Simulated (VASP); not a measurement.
# TaS2 in VASP: single point with PBE+D4

Aim: the single point of TaS2 with PBE+D4.

All numbers are computed with VASP 6.6.1; they aren't measurements. Logs are shortened: lines on timing, memory, paths and dates and some standing lists are left out, and cuts for length are marked.

## 1. The cell of the first run

The cell holds a slab with vacuum, 3 atoms: a = 3.306 Å, b = 3.306 Å, c = 25.920 Å, α = 90.00°, β = 90.00°, γ = 120.00°.

## 2. Single point, PBE+D4

INCAR reads:

```
PREC = Accurate ; ENCUT = 400
EDIFF = 1E-6 ; ISMEAR = 0
SIGMA = 0.04 ; LREAL = False
LASPH = True ; NELM = 120
ALGO = Normal ; ISIF = 2
LWAVE = False ; LCHARG = True
LDIPOL = True ; IDIPOL = 3
DIPOL = 0.5 0.5 0.358 ; GGA = PE
IVDW = 13 ; LELF = True
LVHAR = True ; LVACPOTAV = True
NBANDS = 18 ; GGA_COMPAT = False
NELMDL = -8
```

KPOINTS reads:

```
regular mesh
0
Gamma
  12 12 1
```

POSCAR reads:

```
TaS2
1.0
    3.3061144811      0.0000000000      0.0000000000
   -1.6530572405      2.8631791284      0.0000000000
    0.0000000000      0.0000000000     25.9200000000
S Ta
2 1
Direct
    0.6666666667      0.3333333333      0.2974868254
    0.6666666667      0.3333333333      0.4184910649
    0.3333333333      0.6666666667      0.3580240205
```

Potentials or basis: VASP PAW PBE potentials, release 64 (S, Ta_pv).

Run with:

```bash
$ cat potpaw_PBE.64/S/POTCAR potpaw_PBE.64/Ta_pv/POTCAR > POTCAR
$ mpirun -np 1 vasp_std > vasp.out
```

OUTCAR:

```text
PREC = Accurate
   ENCUT = 400
   EDIFF = 1E-6
   ISMEAR = 0
   LREAL = False
   LASPH = True
   NELM = 120
   ISIF = 2
   GGA = PE
   IVDW = 13
   NELMDL = -8

 ion  position               nearest neighbor table
   1  0.667  0.333  0.297-   3 2.47   3 2.47   3 2.47
   2  0.667  0.333  0.418-   3 2.47   3 2.47   3 2.47
   3  0.333  0.667  0.358-   2 2.47   2 2.47   2 2.47   1 2.47   1 2.47   1 2.47

  LATTYP: Found a hexagonal cell.
 ALAT       =     3.3061144811
 C/A-ratio  =     7.8400188947

  Lattice vectors:

 A1 = (   3.3061144811,   0.0000000000,   0.0000000000)
 A2 = (  -1.6530572405,   2.8631791284,   0.0000000000)
 A3 = (   0.0000000000,   0.0000000000,  25.9200000000)

Analysis of symmetry for initial positions (statically):
=====================================================================
 Subroutine PRICEL returns:
 Original cell was already a primitive cell.

 Routine SETGRP: Setting up the symmetry group for a
 hexagonal supercell.

 Subroutine GETGRP returns: Found  6 space group operations
 (whereof  6 operations were pure point group operations)
 out of a pool of 24 trial point group operations.

The static configuration has the point symmetry C_3v.

Analysis of symmetry for dynamics (positions and initial velocities):
=====================================================================
 Subroutine PRICEL returns:
 Original cell was already a primitive cell.

 Routine SETGRP: Setting up the symmetry group for a
 hexagonal supercell.

 Subroutine GETGRP returns: Found  6 space group operations
 (whereof  6 operations were pure point group operations)
 out of a pool of 24 trial point group operations.

The dynamic configuration has the point symmetry C_3v.

 Subroutine INISYM returns: Found  6 space group operations
 (whereof  6 operations are pure point group operations),
 and found     1 'primitive' translations

----------------------------------------------------------------------------------------

                                     Primitive cell

  volume of cell :     245.3587

  direct lattice vectors                    reciprocal lattice vectors
     3.306114481  0.000000000  0.000000000     0.302469865  0.174631058  0.000000000
    -1.653057240  2.863179128  0.000000000     0.000000000  0.349262116  0.000000000
     0.000000000  0.000000000 25.920000000     0.000000000  0.000000000  0.038580247

  length of vectors
     3.306114481  3.306114481 25.920000000     0.349262116  0.349262116  0.038580247

  position of ions in fractional coordinates (direct lattice)
     0.666666667  0.333333333  0.297486825
     0.666666667  0.333333333  0.418491065
     0.333333333  0.666666667  0.358024020

  ion indices of the primitive-cell ions
   primitive index   ion index
                 1           1
                 2           2
                 3           3

----------------------------------------------------------------------------------------

 KPOINTS: regular mesh

Automatic generation of k-mesh.
 Grid dimensions read from file:
 generate k-points for:   12   12    1

 Generating k-lattice:

  Cartesian coordinates                     Fractional coordinates (reciprocal lattice)
     0.025205822  0.014552588  0.000000000     0.083333333  0.000000000  0.000000000
     0.000000000  0.029105176  0.000000000     0.000000000  0.083333333  0.000000000
     0.000000000  0.000000000  0.038580247     0.000000000  0.000000000  1.000000000

  Length of vectors
     0.029105176  0.029105176  0.038580247

  Shift w.r.t. Gamma in fractional coordinates (k-lattice)
     0.000000000  0.000000000  0.000000000

 Subroutine IBZKPT returns following result:
 ===========================================

 Found     19 irreducible k-points:

 Following reciprocal coordinates:
            Coordinates               Weight
  0.000000  0.000000  0.000000      1.000000
  0.083333 -0.000000  0.000000      6.000000
  0.166667 -0.000000  0.000000      6.000000
  0.250000 -0.000000  0.000000      6.000000
  0.333333 -0.000000  0.000000      6.000000
  0.416667 -0.000000  0.000000      6.000000
[... 11 lines left out ...]
  0.333333  0.250000  0.000000     12.000000
  0.333333  0.333333  0.000000      2.000000
   k-points           NKPTS =     19   k-points in BZ     NKDIM =     19   number of bands    NBANDS=     18
   number of dos      NEDOS =    301   number of ions     NIONS =      3
   total plane-waves  NPLWV = 103680
   dimension x,y,z NGX =    24 NGY =   24 NGZ =  180
   dimension x,y,z NGXF=    48 NGYF=   48 NGZF=  360
   ions per type =               2   1
   NGX,Y,Z   is equivalent  to a cutoff of  12.07, 12.07, 11.54 a.u.
   NGXF,Y,Z  is equivalent  to a cutoff of  24.14, 24.14, 23.09 a.u.
 SYSTEM =  unknown system
   PREC   = accura    normal or accurate (medium, high low for compatibility)
   ISTART =      0    job   : 0-new  1-cont  2-samecut
   ICHARG =      2    charge: 1-file 2-atom 10-const
   ISPIN  =      1    spin polarized calculation?
   LNONCOLLINEAR =      F non collinear calculations
   LSORBIT =      F    spin-orbit coupling
   LASPH  =      T    aspherical Exc in radial PAW
   ENCUT  =  400.0 eV  29.40 Ry    5.42 a.u.   5.39  5.39 42.27*2*pi/ulx,y,z
   NELM   =    120;   NELMIN=  2; NELMDL= -8     # of ELM steps
   EDIFF  = 0.1E-05   stopping-criterion for ELM
   LREAL  =      F    real-space projection
   EDIFFG = 0.1E-04   stopping-criterion for IOM
   NSW    =      0    number of steps for IOM
   IBRION =     -1    ionic relax: 0-MD 1-quasi-New 2-CG
   NFREE  =      0    steps in history (QN), initial steepest desc. (CG)
   ISIF   =      2    stress and relaxation
   ISYM   =      2    0-nonsym 1-usesym 2-fastsym
   POTIM  = 0.5000    time-step for ionic-motion
   TEBEG  =    0.0;   TEEND  =   0.0 temperature during run
   PSTRESS=    0.0 pullay stress
   NELECT =      23.0000    total number of electrons
   NUPDOWN=      -1.0000    fix difference up-down
   EMIN   =  10.00;   EMAX   =-10.00  energy-range for DOS
   EFERMI =   0.00;   METHOD = LEGACY
   ISMEAR =     0;   SIGMA  =   0.04  broadening in eV -4-tet -1-fermi 0-gaus
   EFERMI_NEDOS =   21; number of points for ismear=-14 and -15
   IALGO  =     38    algorithm
   IMIX   =      4    mixing-type and parameters
     AMIX     =   0.40;   BMIX     =  1.00
     AMIX_MAG =   1.60;   BMIX_MAG =  1.00
  volume/ion in A,a.u.               =      81.79       551.92
  Fermi-wavevector in a.u.,A,eV,Ry     =   0.743676  1.405343  7.524752  0.553054
  Thomas-Fermi vector in A             =   1.838848
   LORBIT       =      0    0 simple, 1 ext, 2 COOP (PROOUT), +10 PAW based schemes
   GGA     = PE    functional components
   LHFCALC =     F    Hartree Fock is set to
   AEXX    =    0.0000 exact exchange contribution
   IVDW    =    13    specifies the selected vdW correction
   LEPSILON=     F    determine dielectric tensor
   LRPA    =     F    only Hartree local field effects (RPA)
 non-spin polarized calculation
 Gauss-broadening in eV      SIGMA  =   0.04
  energy-cutoff  :      400.00
  volume of cell :      245.36
 maximum number of plane-waves:      4549
 NGX is ok and might be reduce to    24
   NGX = 11   NGY = 11   NGZ = 85

 number of electron      22.9999994 magnetization

 dipolmoment           0.000000      0.000000     -0.000218 electrons x Angstroem

 Free energy of the ion-electron system (eV)
  ---------------------------------------------------
  ext. energy  EPLUGINS =         0.00000000
  ---------------------------------------------------
  free energy    TOTEN  =       -23.20628994 eV

  energy without entropy =      -23.20495501  energy(sigma->0) =      -23.20562248

 E-fermi :  -3.3906     XC(G=0):  -2.8676

 val. band max:       -3.4453605251   @ k =   0.1667   0.1667   0.0000
 cond. band min:      -3.3893343264   @ k =   0.2500  -0.0000   0.0000
 fundamental gap:      0.0560261987
 Fermi energy:        -3.3906078756

 k-point     1 :       0.0000    0.0000    0.0000
  band No.  band energies     occupation
      1     -37.8839      2.00000
      2     -37.7604      2.00000
      3     -37.7604      2.00000
      4     -17.4623      2.00000
      5     -15.8985      2.00000
      6      -9.0357      2.00000
[... 10 lines left out ...]
     17       1.3666      0.00000
     18       2.2019      0.00000

 k-point     2 :       0.0833   -0.0000    0.0000
  band No.  band energies     occupation
      1     -37.8797      2.00000
      2     -37.7826      2.00000
      3     -37.7655      2.00000
      4     -17.3614      2.00000
      5     -15.8677      2.00000
      6      -8.9128      2.00000
[... 10 lines left out ...]
     17       1.8013      0.00000
     18       2.3328      0.00000

 k-point     3 :       0.1667   -0.0000    0.0000
  band No.  band energies     occupation
      1     -37.8683      2.00000
      2     -37.8430      2.00000
      3     -37.7793      2.00000
      4     -17.0763      2.00000
      5     -15.7806      2.00000
      6      -8.5790      2.00000
[... 10 lines left out ...]
     17       2.5088      0.00000
     18       2.7053      0.00000

 k-point     4 :       0.2500   -0.0000    0.0000
  band No.  band energies     occupation
      1     -37.9243      2.00000
      2     -37.8526      2.00000
      3     -37.7982      2.00000
      4     -16.6588      2.00000
      5     -15.6540      2.00000
      6      -8.2275      2.00000
[... 270 lines left out ...]
      4     -15.6914      2.00000
      5     -15.3478      2.00000
      6      -8.4347      2.00000
[... 10 lines left out ...]
     17       3.7778      0.00000
     18       4.7328      0.00000

 k-point    18 :       0.3333    0.2500    0.0000
  band No.  band energies     occupation
      1     -38.0279      2.00000
      2     -37.9292      2.00000
      3     -37.8154      2.00000
      4     -15.4893      2.00000
      5     -15.2799      2.00000
      6      -8.3925      2.00000
[... 10 lines left out ...]
     17       3.3606      0.00000
     18       4.5688      0.00000

 k-point    19 :       0.3333    0.3333    0.0000
  band No.  band energies     occupation
      1     -38.0039      2.00000
      2     -37.9667      2.00000
      3     -37.8133      2.00000
      4     -15.4160      2.00000
      5     -15.2512      2.00000
      6      -8.3913      2.00000
[... 10 lines left out ...]
     17       3.6841      0.00000
     18       3.9309      0.00000

------------------------ aborting loop because EDIFF is reached ----------------------------------------

  DFT-D4 for vdW energy calculation

  Edisp (eV):   -0.72764

  FORCE on cell =-STRESS in cart. coord.  units (eV):
  Direction    XX          YY          ZZ          XY          YZ          ZX
  --------------------------------------------------------------------------------------
  -------------------------------------------------------------------------------------
  Total       0.31731     0.31731     0.03493     0.00000     0.00000     0.00000
  in kB       2.07204     2.07204     0.22812     0.00000     0.00000     0.00000
  external pressure =        1.46 kB  Pullay stress =        0.00 kB

 VOLUME and BASIS-vectors are now :
 -----------------------------------------------------------------------------
  energy-cutoff  :      400.00
  volume of cell :      245.36
      direct lattice vectors                 reciprocal lattice vectors
     3.306114481  0.000000000  0.000000000     0.302469865  0.174631058  0.000000000
    -1.653057240  2.863179128  0.000000000     0.000000000  0.349262116  0.000000000
     0.000000000  0.000000000 25.920000000     0.000000000  0.000000000  0.038580247

 POSITION                                       TOTAL-FORCE (eV/Angst)
 -----------------------------------------------------------------------------------
      1.65306      0.95439      7.71086        -0.000000     -0.000000     -0.005011
      1.65306      0.95439     10.84729        -0.000000      0.000000      0.026525
     -0.00000      1.90879      9.27998         0.000000     -0.000000     -0.021514
 -----------------------------------------------------------------------------------
    total drift:                               -0.000000      0.000000      0.000046

  FREE ENERGIE OF THE ION-ELECTRON SYSTEM (eV)
  ---------------------------------------------------
  free  energy   TOTEN  =       -23.9339328873 eV

  energy  without entropy=      -23.9325979568  energy(sigma->0) =      -23.93326542

 vacuum level on the upper side and lower side of the slab         2.496         2.500
```

Run time: 2.2 min. Hardware: 1 thread of Intel Xeon (Emerald Rapids), shared host; peak memory 0.32 GiB.

Results:

```
Free energy                : -23.9339 eV
Largest force              : 0.027 eV/Å
Band gap on the k mesh     : zero (an odd number of electrons rules out a gap without spin polarisation)
Dispersion energy per atom : -0.243 eV
```

Forces on the atoms (eV/Å):
```
S    0.000  0.000 -0.005
S    0.000  0.000  0.027
Ta   0.000  0.000 -0.022
```

Caveat: spin-orbit coupling is left out, which moves the levels of the heavy elements; an odd number of electrons without spin polarisation forces a metal; a magnetic or distorted state may lie lower.

The gap in the log of VASP goes by the Fermi energy; the results here count the filled bands.